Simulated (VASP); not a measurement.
Here is a VASP 6.6.1 calculation.

The input INCAR:

```
PREC = Accurate
ENCUT = 520
EDIFF = 1E-8
ISMEAR = -1
SIGMA = 0.05
LREAL = False
LASPH = True
NELM = 60
ALGO = Normal
ISIF = 2
LWAVE = False
LCHARG = False
GGA = PE
LEFG = True
NBANDS = 11
```

Contents of KPOINTS:

```
regular mesh
0
Gamma
  13 13 13
```

Contents of POSCAR:

```
Ca
1.0
    3.4604781773      0.0000000000      0.0000000000
    0.0000000000      3.4604781773      0.0000000000
    0.0000000000      0.0000000000      3.4604781773
Ca
1
Direct
    0.0000000000      0.0000000000      0.0000000000
```

Potentials or basis: VASP PAW PBE potentials, release 64 (Ca_sv).

Command:

```sh
$ cat potpaw_PBE.64/Ca_sv/POTCAR > POTCAR
$ mpirun -np 1 vasp_std > vasp.out
```

Problem. What does it give for the band gap on the k mesh?

Solution. Zero (bands 5 and 6 overlap by 0.93 eV).

Problem. Estimate the pressure.

Solution. 0.6 GPa.

Cost: the VASP run behind this needed 32 s of wall time on one MPI rank of Intel Xeon Platinum 8259CL (Skylake/Cascade Lake). The host was shared with other jobs, which can slow a run.
